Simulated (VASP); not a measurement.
Wanted: the native input for a VASP 6.6.1 run.

| Quantity | Value |
| --- | --- |
| Task | single point |
| Functional | PBE |
| Potentials or basis | VASP PAW PBE potentials, release 64 (Ti_sv, Si, Pd) |
| Cutoff | 500 eV |
| k mesh | 4 × 4 × 4 |
| Occupations | gaussian, width 0.2 eV |
| Spin | no spin polarisation |
| Dipole correction | no |
| Further INCAR settings | ALGO = Normal; EDIFF = 1e-06; NBANDS = 33 |

The structure of Ti3SiPd lies in POSCAR:

```
Ti3SiPd
1.0
    5.7145100444      0.0000000000      0.0000000000
   -2.8572550222      4.9489108687      0.0000000000
    0.0000000000      0.0000000000      3.4740122690
Ti Si Pd
3 1 1
Direct
    0.1505713443      0.8494286557      0.0000000000
    0.1505713443      0.3011426886      0.0000000000
    0.6988573114      0.8494286557      0.0000000000
    0.6666666667      0.3333333333      0.0000000000
    0.3333333333      0.6666666667      0.5000000000
```

The cell was generated, and may not be a known phase.

One way to write it, as run:

INCAR

```
PREC = Accurate
ENCUT = 500
EDIFF = 1E-6
ISMEAR = 0
SIGMA = 0.2
LREAL = F
LASPH = T
NELM = 120
ALGO = Normal
ISIF = 2
LWAVE = F
LCHARG = F
GGA = PE
NBANDS = 33
GGA_COMPAT = F
```

KPOINTS

```
regular mesh
0
Gamma
  4 4 4
```

Potentials or basis: VASP PAW PBE potentials, release 64 (Ti_sv, Si, Pd).

Launch:

```console
$ cat potpaw_PBE.64/Ti_sv/POTCAR potpaw_PBE.64/Si/POTCAR potpaw_PBE.64/Pd/POTCAR > POTCAR
$ mpirun -np 1 vasp_std > vasp.out
```

Results of the run:

```json
{"Pressure": "-0.2 GPa", "Largest force": "0.044 eV/Å", "Band gap on the k mesh": "zero (bands 25 and 26 overlap by 0.45 eV)"}
```

Caveat: the k points lie up to 0.45 Å⁻¹ apart.

Wall time 46 s on 1 thread of Intel(R) Xeon(R) Processor (Emerald Rapids), on a shared host, peak memory 0.22 GiB.
